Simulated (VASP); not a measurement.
The system is Be2Cd.

```
Be Cd
1.0
     4.91189    0.00000    0.00000
     0.00000    5.06145    0.00000
     0.00000    0.00000    3.30608
Be Cd
4 2
Direct
  0.22500 0.82500 0.50000
  0.72500 0.67500 0.00000
  0.77500 0.17500 0.50000
  0.27500 0.32500 0.00000
  0.50000 0.50000 0.50000
  0.00000 0.00000 0.00000
```

* Program: VASP 6.6.1
* Task: relaxation of cell and atoms
* Functional: PBE
* Potentials or basis: VASP PAW PBE potentials, release 64 (Be, Cd_sv_GW)
* Cutoff: 630 eV
* k mesh: 4 × 4 × 6
* Occupations: gaussian, width 0.1 eV
* Spin: no spin polarisation

At the start: pressure 28.4 GPa; volume 13.70 Å³/atom.

Problem. How do energy, volume and symmetry change on relaxing?

Solution. Over 40 steps the energy falls by 1023.9 meV/atom and the volume is 13.09 Å³/atom (-4.5 %); space group Pnnm (No. 58, to 0.1 Å) before, Immm (No. 71, to 0.1 Å).

The path:
```
step  energy change (eV)  largest force (eV/Å)  pressure (GPa)  volume (Å³)
   1              0.0000                0.5173           28.36        82.19
   2             -1.9032                0.2744           -2.27       114.53
   3             -1.9379                0.2832            0.11       109.12
   4             -1.9382                0.2821           -0.18       109.71
   5             -1.9620                0.2855           -0.24       109.65
   6             -2.0465                0.2765           -0.48       109.43
   7             -2.3144                0.3691           -0.89       108.81
   8             -3.2208                0.4181           -2.45       106.87
   9             -4.5543                0.3684           -4.13       100.03
  10             -4.7558                0.4662           -4.26        95.07
  11             -4.7303                0.4475           -4.26        97.25
  12             -4.7446                0.4494           -4.23        96.95
  13             -4.7840                0.4442           -4.15        96.05
  14             -4.8514                0.4428           -3.89        94.19
  15             -4.9513                0.3662           -3.01        90.22
  16             -5.1026                0.3073           -2.40        88.49
  17             -5.5281                0.2718            0.33        83.08
  18             -4.8027                0.3321           15.01        71.32
  19             -5.6726                0.3387            2.14        80.53
  20             -5.6908                0.3857            3.53        78.87
  21             -5.7558                0.3823            1.63        80.08
  22             -5.8307                0.3871           -3.63        83.74
  23             -5.8830                0.4049           -3.09        83.01
  24             -5.9300                0.4516           -2.15        81.80
  25             -5.9143                0.6552            0.02        79.29
  26             -5.9418                0.5227           -1.39        80.85
  27             -6.0149                0.3855            0.35        79.28
  28             -6.0485                0.2055            3.28        77.10
  29             -6.0899                0.1412            1.16        78.20
  30             -6.0981                0.1349           -0.47        79.10
  31             -6.1284                0.0929           -1.36        79.51
  32             -6.1309                0.0784           -1.67        79.65
  33             -6.1354                0.0700            1.02        78.01
  34             -6.1374                0.0734            0.05        78.60
  35             -6.1390                0.0601            0.10        78.45
  36             -6.1397                0.0473            0.18        78.25
  37             -6.1409                0.0380            0.15        78.28
  38             -6.1428                0.0102            0.07        78.39
  39             -6.1429                0.0042            0.06        78.42
  40             -6.1432                0.0067            0.09        78.54
```

Final structure:
```
Be Cd
1.0
     7.04272    0.00000    0.00000
     0.00000    2.78129    0.00000
     0.00000    0.00000    4.00938
Be Cd
4 2
Direct
  0.20209 0.99963 0.50000
  0.70209 0.50037 0.00000
  0.79791 0.00037 0.50000
  0.29791 0.49963 0.00000
  0.50000 0.50000 0.50000
  0.00000 0.00000 0.00000
```

Caveat: a cell axis changed by over 15 % at a fixed basis, so the end point is rough.

Cost: the PBE cell relaxation behind this (6 atoms in its input) needed 23 min on one MPI rank of Intel Xeon 6975P-C (Granite Rapids). Launch command: `mpirun -np 1 vasp_std > vasp.out`. The host was shared, so the time is rough.
